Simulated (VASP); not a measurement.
Set up this calculation in VASP 6.6.1, as the native input.

| Item | Value |
| --- | --- |
| Task | relaxation of cell and atoms |
| Functional | PBEsol |
| Potentials or basis | VASP PAW PBE potentials, release 64 (P) |
| Cutoff | 500 eV |
| k mesh | 24 × 24 × 24 |
| Occupations | gaussian, width 0.1 eV |
| Spin | no spin polarisation |
| Target pressure | 48 GPa |
| Dipole correction | no |
| Further INCAR settings | ALGO = Normal; EDIFF = 1e-07; IBRION = 2; EDIFFG = -0.004; NSW = 70; ISIF = 3 |

The structure of P lies in POSCAR:

```
P
1.0
   -1.3806384350      1.3806384350      1.3806384350
    1.3806384350     -1.3806384350      1.3806384350
    1.3806384350      1.3806384350     -1.3806384350
P
1
Direct
    0.0000000000      0.0000000000      0.0000000000
```

This isn't the form of P at room conditions, which is orthorhombic.

The input as run:

INCAR

```
ALGO = Normal
EDIFF = 1E-7
EDIFFG = -0.004
ENCUT = 500
GGA = PS
GGA_COMPAT = F
IBRION = 2
ISIF = 3
ISMEAR = 0
LASPH = T
LCHARG = F
LREAL = F
LWAVE = F
NELM = 120
NELMIN = 4
NSW = 70
PREC = Accurate
PSTRESS = 480.0
SIGMA = 0.1
```

KPOINTS

```
k-points
0
Gamma
  24 24 24
```

Potentials or basis: VASP PAW PBE potentials, release 64 (P).

Launch:

```console
$ cat potpaw_PBE.64/P/POTCAR > POTCAR
$ mpirun -np 1 vasp_std > vasp.out
```

It gave:

```
Relaxed volume                                             : 10.53 Å³/atom
Relaxed cell                                               : a = 2.392 Å, b = 2.392 Å, c = 2.392 Å, α = 109.47°, β = 109.47°, γ = 109.47°
Space group after relaxing (to 0.1 Å)                      : Im-3m (No. 229)
Energy change on relaxing (the run minimises the enthalpy) : -1.2 meV/atom
Ionic steps                                                : 3
Pressure after relaxing                                    : 48.0 GPa
Band gap on the k mesh                                     : zero (an odd number of electrons rules out a gap without spin polarisation)
```

Caveat: the cell is relaxed towards a set pressure, so the run minimises the enthalpy, not the energy; the PAW data sets were made with another functional, which shifts forces and pressure a little; an odd number of electrons without spin polarisation forces a metal; a magnetic or distorted state may lie lower.

Run time: 23 s on 1 thread of Intel(R) Xeon(R) Processor (Emerald Rapids), with other jobs on the host, peak memory 0.13 GiB.
